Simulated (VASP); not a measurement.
# Si in VASP: further runs

Runs on Si. Level: PBE+D3(BJ). Tasks: single point, relaxation of the atoms.

Program: VASP 6.6.1. These are calculated values, not measurements. Logs are shortened: lines on timing, memory, paths and dates and some standing lists are left out, and cuts for length are marked.

## 1. The cell of the first run

The cell holds a slab with vacuum, 4 atoms: a = 3.847 Å, b = 3.847 Å, c = 18.445 Å, α = 90.00°, β = 90.00°, γ = 120.00°.

## 2. Single point, PBE+D3(BJ)

The input, INCAR:

```
ALGO     = Normal         # electronic algorithm
DIPOL    = 0.5 0.5 0.345
EDIFF    = 1E-6           # SCF threshold, eV
ENCUT    = 400            # plane-wave cutoff, eV
GGA      = PE             # functional
GGA_COMPAT= False        
IDIPOL   = 3            
ISIF     = 2              # what is computed and relaxed
ISMEAR   = 0              # smearing method
IVDW     = 12             # dispersion correction
LASPH    = True           # aspherical terms in the spheres
LCHARG   = False          # write CHGCAR
LDIPOL   = True         
LREAL    = False          # projectors in reciprocal space
LWAVE    = False          # write WAVECAR
NBANDS   = 16             # bands
NELM     = 120            # most SCF steps
NELMDL   = -8           
PREC     = Accurate       # precision mode
SIGMA    = 0.1            # smearing width, eV
```

The input, KPOINTS:

```
k-points
0
Gamma
  11 11 1
```

The input, POSCAR:

```
Si
1.0
    3.8472023583      0.0000000000      0.0000000000
   -1.9236011791      3.3317749758      0.0000000000
    0.0000000000      0.0000000000     18.4446971457
Si
4
Direct
    0.3333333333      0.6666666667      0.2793871043
    0.6666666667      0.3333333333      0.2439725610
    0.6666666667      0.3333333333      0.4464520288
    0.3333333333      0.6666666667      0.4110157259
```

Potentials or basis: VASP PAW PBE potentials, release 64 (Si).

On the command line:

```
$ cat potpaw_PBE.64/Si/POTCAR > POTCAR
$ mpirun -np 1 vasp_std > vasp.out
```

OUTCAR:

```text
EDIFF = 1E-6
   ENCUT = 400
   GGA = PE
   ISIF = 2
   ISMEAR = 0
   IVDW = 12
   LASPH = True
   LREAL = False
   NELM = 120
   NELMDL = -8
   PREC = Accurate
 IVDW          = 12

 ion  position               nearest neighbor table
   1  0.333  0.667  0.279-   2 2.32   2 2.32   2 2.32   4 2.43
   2  0.667  0.333  0.244-   1 2.32   1 2.32   1 2.32
   3  0.667  0.333  0.446-   4 2.32   4 2.32   4 2.32
   4  0.333  0.667  0.411-   3 2.32   3 2.32   3 2.32   1 2.43

  LATTYP: Found a hexagonal cell.
 ALAT       =     3.8472023583
 C/A-ratio  =     4.7943142647

  Lattice vectors:

 A1 = (   3.8472023583,   0.0000000000,   0.0000000000)
 A2 = (  -1.9236011791,   3.3317749758,   0.0000000000)
 A3 = (   0.0000000000,   0.0000000000,  18.4446971457)

Analysis of symmetry for initial positions (statically):
=====================================================================
 Subroutine PRICEL returns:
 Original cell was already a primitive cell.

 Routine SETGRP: Setting up the symmetry group for a
 hexagonal supercell.

 Subroutine GETGRP returns: Found  6 space group operations
 (whereof  6 operations were pure point group operations)
 out of a pool of 24 trial point group operations.

The static configuration has the point symmetry C_3v.

Analysis of symmetry for dynamics (positions and initial velocities):
=====================================================================
 Subroutine PRICEL returns:
 Original cell was already a primitive cell.

 Routine SETGRP: Setting up the symmetry group for a
 hexagonal supercell.

 Subroutine GETGRP returns: Found  6 space group operations
 (whereof  6 operations were pure point group operations)
 out of a pool of 24 trial point group operations.

The dynamic configuration has the point symmetry C_3v.

 Subroutine INISYM returns: Found  6 space group operations
 (whereof  6 operations are pure point group operations),
 and found     1 'primitive' translations

----------------------------------------------------------------------------------------

                                     Primitive cell

  volume of cell :     236.4244

  direct lattice vectors                    reciprocal lattice vectors
     3.847202358  0.000000000  0.000000000     0.259929140  0.150070159  0.000000000
    -1.923601179  3.331774976  0.000000000     0.000000000  0.300140318  0.000000000
     0.000000000  0.000000000 18.444697146     0.000000000  0.000000000  0.054216125

  length of vectors
[... 86 lines left out ...]
   TEBEG  =    0.0;   TEEND  =   0.0 temperature during run
   PSTRESS=    0.0 pullay stress
   NELECT =      16.0000    total number of electrons
   NUPDOWN=      -1.0000    fix difference up-down
   EMIN   =  10.00;   EMAX   =-10.00  energy-range for DOS
   EFERMI =   0.00;   METHOD = LEGACY
   ISMEAR =     0;   SIGMA  =   0.10  broadening in eV -4-tet -1-fermi 0-gaus
   EFERMI_NEDOS =   21; number of points for ismear=-14 and -15
   IALGO  =     38    algorithm
   IMIX   =      4    mixing-type and parameters
     AMIX     =   0.40;   BMIX     =  1.00
     AMIX_MAG =   1.60;   BMIX_MAG =  1.00
  volume/ion in A,a.u.               =      59.11       398.87
  Fermi-wavevector in a.u.,A,eV,Ry     =   0.667141  1.260713  6.055636  0.445077
  Thomas-Fermi vector in A             =   1.741657
   LORBIT       =      0    0 simple, 1 ext, 2 COOP (PROOUT), +10 PAW based schemes
   GGA     = PE    functional components
   LHFCALC =     F    Hartree Fock is set to
   AEXX    =    0.0000 exact exchange contribution
   IVDW    =    12    specifies the selected vdW correction
   LEPSILON=     F    determine dielectric tensor
   LRPA    =     F    only Hartree local field effects (RPA)
 non-spin polarized calculation
 Gauss-broadening in eV      SIGMA  =   0.10
  energy-cutoff  :      400.00
  volume of cell :      236.42
 maximum number of plane-waves:      4315
 NGX is ok and might be reduce to    28
   NGX = 13   NGY = 13   NGZ = 61

 dipolmoment           0.000000      0.000000     -0.000045 electrons x Angstroem

 number of electron      15.9999999 magnetization

 dipolmoment           0.000000      0.000000      0.000048 electrons x Angstroem

 Free energy of the ion-electron system (eV)
  ---------------------------------------------------
  ext. energy  EPLUGINS =         0.00000000
  ---------------------------------------------------
  free energy    TOTEN  =       -19.52501493 eV

  energy without entropy =      -19.51878743  energy(sigma->0) =      -19.52190118

 E-fermi :  -1.1774     XC(G=0):  -3.9897

 val. band max:       -1.2716885819   @ k =   0.3636   0.0000   0.0000
 cond. band min:      -1.1361941730   @ k =   0.3636   0.0000   0.0000
 fundamental gap:      0.1354944089
 Fermi energy:        -1.1773945752

 k-point     1 :       0.0000    0.0000    0.0000
  band No.  band energies     occupation
      1     -12.7031      2.00000
      2     -11.4488      2.00000
      3      -6.1893      2.00000
      4      -2.4817      2.00000
      5      -2.3555      2.00000
      6      -2.3555      2.00000
[... 281 lines left out ...]
      3      -8.5350      2.00000
      4      -7.7995      2.00000
      5      -5.7121      2.00000
      6      -4.7279      2.00000
[... 8 lines left out ...]
     15       5.1865      0.00000
     16       5.2982      0.00000

------------------------ aborting loop because EDIFF is reached ----------------------------------------

 vacuum level on the upper side and lower side of the slab       (xc-potential included)        -0.122        -0.126

 Edisp (eV)   -1.01610

 E8    (eV) :    -0.4420

  FORCE on cell =-STRESS in cart. coord.  units (eV):
  Direction    XX          YY          ZZ          XY          YZ          ZX
  --------------------------------------------------------------------------------------
  -------------------------------------------------------------------------------------
  Total      -0.28978    -0.28978     0.04978    -0.00000     0.00000    -0.00000
  in kB      -1.96372    -1.96372     0.33736    -0.00000     0.00000    -0.00000
  external pressure =       -1.20 kB  Pullay stress =        0.00 kB

 VOLUME and BASIS-vectors are now :
 -----------------------------------------------------------------------------
  energy-cutoff  :      400.00
  volume of cell :      236.42
      direct lattice vectors                 reciprocal lattice vectors
     3.847202358  0.000000000  0.000000000     0.259929140  0.150070159  0.000000000
    -1.923601179  3.331774976  0.000000000     0.000000000  0.300140318  0.000000000
     0.000000000  0.000000000 18.444697146     0.000000000  0.000000000  0.054216125

 POSITION                                       TOTAL-FORCE (eV/Angst)
 -----------------------------------------------------------------------------------
     -0.00000      2.22118      5.15321        -0.000000      0.000000     -0.033043
      1.92360      1.11059      4.50000         0.000000      0.000000      0.002164
      1.92360      1.11059      8.23467        -0.000000      0.000000     -0.003592
     -0.00000      2.22118      7.58106         0.000000     -0.000000      0.034472
 -----------------------------------------------------------------------------------
    total drift:                               -0.000000     -0.000000     -0.000011

  FREE ENERGIE OF THE ION-ELECTRON SYSTEM (eV)
  ---------------------------------------------------
  free  energy   TOTEN  =       -20.5411146217 eV

  energy  without entropy=      -20.5348871267  energy(sigma->0) =      -20.53800087

 vacuum level on the upper side and lower side of the slab         3.504         3.503
```

Wall time 1.8 min (1 thread of AMD EPYC 7R43 (Zen 3), shared host); peak memory 0.25 GiB.

What came out:

- Free energy: -20.5411 eV
- Largest force: 0.034 eV/Å
- Band gap on the k mesh: 0.14 eV
- Dispersion energy per atom: -0.254 eV

Forces in eV/Å, atoms in the order of the input:
```
Si   0.000  0.000 -0.033
Si   0.000  0.000  0.002
Si   0.000  0.000 -0.004
Si   0.000  0.000  0.034
```

## 3. Relaxation of the atoms, PBE+D3(BJ)

The input, INCAR:

```
SYSTEM = Si
ALGO = Normal ; DIPOL = 0.5 0.5 0.381
EDIFF = 1E-6 ; EDIFFG = -0.003
ENCUT = 520 ; GGA = PE
IBRION = 2 ; IDIPOL = 3
ISIF = 2 ; ISMEAR = 0
IVDW = 12 ; LASPH = .TRUE.
LCHARG = .FALSE. ; LDIPOL = .TRUE.
LREAL = .FALSE. ; LWAVE = .FALSE.
NELM = 100 ; NSW = 40
PREC = Accurate ; SIGMA = 0.1
```

The input, KPOINTS:

```
k-points
0
G
  9 9 1
  0 0 0
```

The input, POSCAR:

```
Si
1.0
    3.8472023583      0.0000000000      0.0000000000
   -1.9236011791      3.3317749758      0.0000000000
    0.0000000000      0.0000000000     18.4446971457
Si
4
Selective dynamics
Direct
    0.3333333333      0.6666666667      0.2695814701  F F T
    0.6666666667      0.3333333333      0.2439725610  F F F
    0.6666666667      0.3333333333      0.5174764904  F F T
    0.3333333333      0.6666666667      0.4918675813  F F T
```

Potentials or basis: VASP PAW PBE potentials, release 64 (Si).

On the command line:

```
$ cat potpaw_PBE.64/Si/POTCAR > POTCAR
$ mpirun -np 1 vasp_std > vasp.out
```

OUTCAR:

```text
SYSTEM = Si
   EDIFF = 1E-6
   EDIFFG = -0.003
   ENCUT = 520
   GGA = PE
   IBRION = 2
   ISIF = 2
   ISMEAR = 0
   IVDW = 12
   LASPH = .TRUE.
   LREAL = .FALSE.
   NELM = 100
   NSW = 40
   PREC = Accurate
 IVDW          = 12

 ion  position               nearest neighbor table
   1  0.333  0.667  0.270-   2 2.27   2 2.27   2 2.27
   2  0.667  0.333  0.244-   1 2.27   1 2.27   1 2.27
   3  0.667  0.333  0.517-   4 2.27   4 2.27   4 2.27
   4  0.333  0.667  0.492-   3 2.27   3 2.27   3 2.27

  LATTYP: Found a hexagonal cell.
 ALAT       =     3.8472023583
 C/A-ratio  =     4.7943142647

[... 423 lines left out ...]

 k-point     1 :       0.0000    0.0000    0.0000
  band No.  band energies     occupation
      1     -12.7014      2.00000
      2     -11.4458      2.00000
      3      -6.1814      2.00000
      4      -2.4740      2.00000
      5      -2.3548      2.00000
      6      -2.3548      2.00000
      7      -1.5521      2.00000
      8      -1.5521      2.00000
      9      -0.2077      0.00000
     10       1.1098      0.00000
     11       1.5903      0.00000
     12       1.5903      0.00000
[... 153 lines left out ...]
      1      -9.8476      2.00000
      2      -9.0427      2.00000
      3      -8.3174      2.00000
      4      -7.9876      2.00000
      5      -5.8117      2.00000
      6      -4.8290      2.00000
      7      -3.4147      2.00000
      8      -2.0866      2.00000
      9      -0.1808      0.00000
     10       1.5292      0.00000
     11       2.1940      0.00000
     12       4.2982      0.00000

------------------------ aborting loop because EDIFF is reached ----------------------------------------

 vacuum level on the upper side and lower side of the slab       (xc-potential included)        -0.151        -0.148

 Edisp (eV)   -1.01640

 E8    (eV) :    -0.4421

  FORCE on cell =-STRESS in cart. coord.  units (eV):
  Direction    XX          YY          ZZ          XY          YZ          ZX
  --------------------------------------------------------------------------------------
  -------------------------------------------------------------------------------------
  Total      -0.21029    -0.21029    -0.01485    -0.00000     0.00000     0.00000
  in kB      -1.42506    -1.42506    -0.10064    -0.00000     0.00000     0.00000
  external pressure =       -0.98 kB  Pullay stress =        0.00 kB
[... 19 lines left out ...]
  FREE ENERGIE OF THE ION-ELECTRON SYSTEM (eV)
  ---------------------------------------------------
  free  energy   TOTEN  =       -20.5371292005 eV

  energy  without entropy=      -20.5309182027  energy(sigma->0) =      -20.53402370

 reached required accuracy - stopping structural energy minimisation

 vacuum level on the upper side and lower side of the slab         3.450         3.473
```

OSZICAR:

```text
N       E                     dE             d eps       ncg     rms          rms(c)
DAV:   1     0.714339954754E+02    0.71434E+02   -0.49307E+03   288   0.936E+02
DAV:   2    -0.131593025882E+02   -0.84593E+02   -0.79830E+02   476   0.147E+02
DAV:   3    -0.195676466797E+02   -0.64083E+01   -0.62778E+01   348   0.421E+01
[... 426 lines left out ...]
DAV:   3    -0.195207200100E+02    0.62923E-05   -0.15419E-05   360   0.380E-02    0.581E-03
DAV:   4    -0.195207200370E+02   -0.26961E-07   -0.21242E-06   324   0.103E-02
  37 F= -.20537128E+02 E0= -.20534022E+02  d E =-.621706E-05
       N       E                     dE             d eps       ncg     rms          rms(c)
DAV:   1    -0.195207287354E+02   -0.87254E-05   -0.40285E-05   296   0.425E-02    0.283E-03
DAV:   2    -0.195207294694E+02   -0.73403E-06   -0.25650E-06   348   0.152E-02
  38 F= -.20537129E+02 E0= -.20534024E+02  d E =-.763253E-05
```

It took 32 min on 1 thread of Intel Xeon 8259CL, shared host; peak memory 0.36 GiB.

Results:

```
Free energy                : -20.5371 eV
Energy gained by relaxing  : 108.2 meV/atom
Ionic steps                : 38
Band gap on the k mesh     : 0.12 eV (least direct gap 0.23 eV)
Dispersion energy per atom : -0.254 eV
```

Step by step:
```
step  energy change (eV)  largest force on free atoms (eV/Å)  pressure (GPa)
   1              0.0000                              0.1383           -0.21
   2             -0.0018                              0.1288           -0.24
   3             -0.0063                              0.0973           -0.32
   4             -0.0113                              0.1395           -0.49
   5             -0.0116                              0.1709           -0.54
   6             -0.0147                              0.1459           -0.55
   7             -0.0210                              0.1290           -0.57
   8             -0.0198                              0.3303           -0.61
   9             -0.0229                              0.2098           -0.59
  10             -0.0257                              0.2052           -0.58
  11             -0.0340                              0.1911           -0.57
  12             -0.0500                              0.1956           -0.55
  13             -0.0826                              0.3063           -0.52
  14             -0.2298                              0.6410           -0.41
  15             -0.3240                              0.6133            1.12
  16             -0.2955                              0.3850            0.25
  17             -0.2984                              0.3579            0.20
  18             -0.2899                              0.5158           -0.08
  19             -0.2990                              0.3419            0.15
  20             -0.3079                              0.3151            0.14
  21             -0.4053                              0.4992           -0.14
  22              0.4571                              5.9203            2.58
  23             -0.4167                              0.4376           -0.10
  24             -0.4187                              0.3707            0.17
  25             -0.4273                              0.2302            0.01
  26             -0.4276                              0.1774            0.03
  27             -0.4278                              0.1844            0.08
  28             -0.4284                              0.1034            0.06
  29             -0.4295                              0.0661            0.06
  30             -0.4307                              0.0997            0.05
  31             -0.4317                              0.0762            0.02
  32             -0.4322                              0.0812           -0.03
  33             -0.4328                              0.0207           -0.09
  34             -0.4328                              0.0042           -0.10
  35             -0.4328                              0.0061           -0.10
  36             -0.4328                              0.0048           -0.10
  37             -0.4329                              0.0032           -0.10
  38             -0.4329                              0.0026           -0.10
```

Final structure:
```
Si
1.0
     3.84720    0.00000    0.00000
    -1.92360    3.33177    0.00000
     0.00000    0.00000   18.44470
Si
4
Cartesian
  0.0000 2.2212 5.1519
  1.9236 1.1106 4.5000
  1.9236 1.1106 8.2313
  0.0000 2.2212 7.5792
```

Levels at points of the mesh, in eV from the valence-band top:
```csv
k point,band 6,band 7,band 8,band 9,band 10,band 11
"(0.00, 0.00, 0.00)",-1.19,-0.39,-0.39,0.96,2.28,2.76
```
